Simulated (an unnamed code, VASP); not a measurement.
## One calculation of Co, two programs

File INCAR:

```
SYSTEM = Co
ALGO = Normal ; EDIFF = 1E-7
ENCUT = 520 ; GGA = PE
ISIF = 2 ; ISMEAR = -1
ISPIN = 2 ; LASPH = .TRUE.
LCHARG = .FALSE. ; LMAXMIX = 4
LORBIT = 11 ; LREAL = .FALSE.
LWAVE = .FALSE. ; MAGMOM = 1.7 1.7
NBANDS = 20 ; NELM = 150
PREC = Accurate ; SIGMA = 0.1
```

The input KPOINTS:

```
k-points
0
G
  15 15 8
  0 0 0
```

File POSCAR:

```
Co
1.0
    1.2465198872     -2.1590357772      0.0000000000
    1.2465198872      2.1590357772      0.0000000000
    0.0000000000      0.0000000000      4.0369294962
Co
2
Direct
    0.6666666670      0.3333333330      0.2500000000
    0.3333333330      0.6666666670      0.7500000000
```

Input for the unnamed code:

```yaml
crystal:
  lattice:
    - [1.2465198872, -2.1590357772, 0.0]
    - [1.2465198872, 2.1590357772, 0.0]
    - [0.0, 0.0, 4.0369294962]
  atoms:
    - { symbol: Co, position: [0.666666667, 0.333333333, 0.25], spin: 1.7 }
    - { symbol: Co, position: [0.333333333, 0.666666667, 0.75], spin: 1.7 }
magnetization:
  spin_polarized: true
kpoints:
  mp_grid: { grid: [15, 15, 8] }
scf:
  occupations: { method: fermi_dirac, width: 0.1 }
hamiltonian:
  xc: pbe
  pseudopotentials: { kind: all_electron, lapw: { basis_error: 0.001 } }
output:
  forces: true
  stress: true
  eigenvalues: true
```

Alike in both runs: task single point; functional PBE; k mesh 15 × 15 × 8; occupations fermi-dirac, width 0.1 eV; collinear spin.

|  | VASP | unnamed code |
| --- | --- | --- |
| version | VASP 6.6.1 | unnamed code |
| potentials or method | VASP PAW PBE potentials, release 64 (Co), cutoff 520 eV | all-electron LAPW, scalar-relativistic |

```tsv
	VASP	unnamed code	unnamed code less VASP
pressure (GPa)	-0.5	0.1	+0.59
traceless stress, the component that is largest in VASP (GPa)	-0.15	-0.02	+0.128
net moment per atom (μB)	1.61	1.62	+0.006
size of the moment on the site where the two differ most (μB)	1.63	1.68	+0.041
```

Site moments also hang on the region over which each program counts them. The unnamed code ran all-electron here, and VASP with PAW potentials.

How long it took:

- unnamed code: 19 s of wall time on 2 threads of an Intel Xeon Platinum 8488C (Sapphire Rapids), started by `dft run input.yaml --threads 2 --pin off --max-ram 6144MiB --backend cpu --events-out ev --progress --plain --runs-dir out`.

Each run was timed once on a host shared with other jobs, which can slow it. A time includes anything else that the run computed. The unnamed code was a development build. These times show the scale of the cost.
